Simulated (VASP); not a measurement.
Crystal: ScSi3C4.

```xyz
8
Lattice="4.9163 0.0000 0.0000 0.0000 4.9163 0.0000 0.0000 0.0000 4.9163" Properties=species:S:1:pos:R:3 pbc="T T T"
Sc    0.0000    0.0000    0.0000
Si    0.0000    2.4581    2.4581
Si    2.4581    0.0000    2.4581
Si    2.4581    2.4581    0.0000
C     1.2914    1.2914    1.2914
C     3.6249    3.6249    1.2914
C     1.2914    3.6249    3.6249
C     3.6249    1.2914    3.6249
```

The cell was generated, and may not be a known phase.

```yaml
Program: VASP 6.6.1
Task: relaxation of cell and atoms
Functional: PBE
Potentials_or_basis: VASP PAW PBE potentials, release 64 (Sc_sv, Si, C)
Cutoff: 600 eV
k_mesh: 4 × 4 × 4
Occupations: gaussian, width 0.1 eV
Spin: no spin polarisation
```

At the start: pressure -24.5 GPa; volume 14.85 Å³/atom.

How do energy, volume and symmetry change on relaxing?

Over 8 steps the energy falls by 315.7 meV/atom and the volume is 11.73 Å³/atom (-21.0 %); space group P-43m (No. 215, to 0.1 Å) before and after.

Step by step:
| step | energy change (eV) | largest force (eV/Å) | pressure (GPa) | volume (Å³) |
| --- | --- | --- | --- | --- |
| 1 | 0.0000 | 0.9552 | -24.52 | 118.83 |
| 2 | -1.7859 | 0.7939 | 24.67 | 83.87 |
| 3 | -2.4459 | 1.0199 | 0.66 | 93.70 |
| 4 | -2.4453 | 1.0139 | 1.53 | 93.24 |
| 5 | -2.5186 | 0.2316 | 1.30 | 93.16 |
| 6 | -2.5230 | 0.0041 | 1.31 | 93.17 |
| 7 | -2.5245 | 0.0038 | -0.88 | 94.34 |
| 8 | -2.5258 | 0.0041 | 0.01 | 93.86 |

Final structure:
```cif
data_structure
_symmetry_space_group_name_H-M 'P 1'
_symmetry_Int_Tables_number 1
_cell_length_a 4.5446
_cell_length_b 4.5446
_cell_length_c 4.5446
_cell_angle_alpha 90.000
_cell_angle_beta 90.000
_cell_angle_gamma 90.000
_cell_volume 93.86
loop_
_atom_site_label
_atom_site_type_symbol
_atom_site_fract_x
_atom_site_fract_y
_atom_site_fract_z
_atom_site_occupancy
Sc1 Sc 0.00000 0.00000 0.00000 1
Si1 Si 0.00000 0.50000 0.50000 1
Si2 Si 0.50000 0.00000 0.50000 1
Si3 Si 0.50000 0.50000 0.00000 1
C1 C 0.27124 0.27124 0.27124 1
C2 C 0.72876 0.72876 0.27124 1
C3 C 0.27124 0.72876 0.72876 1
C4 C 0.72876 0.27124 0.72876 1
```

Caveat: the volume moved by over 15 % at a fixed basis, so the end points are rough; an odd number of electrons without spin polarisation forces a metal; a magnetic or distorted state may lie lower.

The PBE cell relaxation behind this (8 atoms in its input) took 88 s (wall time) on one MPI rank of Intel Xeon 6975P-C (Granite Rapids). The command was `mpirun -np 1 vasp_std > vasp.out`. The host was shared, so the time is rough.
